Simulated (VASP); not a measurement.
# WSe2: single point with LDA

System: WSe2, a sheet with vacuum.

```xyz
3
Lattice="3.2472 0.0000 0.0000 -1.6236 2.8122 0.0000 0.0000 0.0000 30.5200" Properties=species:S:1:pos:R:3 pbc="T T T"
Se    1.6236    0.9374    7.0151
Se    1.6236    0.9374   10.3449
W     0.0000    1.8748    8.6800
```

```yaml
Program: VASP 6.6.1
Task: single point
Functional: LDA
Potentials_or_basis: VASP PAW LDA potentials, release 64 (Se, W_sv)
Cutoff: 400 eV
k_mesh: 12 × 12 × 1
Occupations: gaussian, width 0.03 eV
Spin: no spin polarisation
```

```yaml
Largest_force: 0.105 eV/Å
Band_gap_on_the_k_mesh: 1.70 eV (least direct gap 1.75 eV)
```

Forces on the atoms (eV/Å):
```
Se   0.000  0.000 -0.105
Se   0.000  0.000  0.105
W    0.000  0.000  0.000
```

Levels at points of the mesh, in eV from the valence-band top:
```tsv
k point	band 10	band 11	band 12	band 13	band 14	band 15	band 16	band 17
(0.00, 0.00, 0.00)	-2.26	-1.16	-1.16	-0.44	3.15	3.15	3.36	3.36
(0.50, 0.00, 0.00)	-3.02	-2.17	-0.99	-0.78	2.59	2.91	3.81	4.56
```

It took 83 s on 1 thread of Intel Xeon 8481C, with other jobs on the host, peak memory 0.29 GiB.

Caveat: spin-orbit coupling is left out, which moves the levels of the heavy elements.
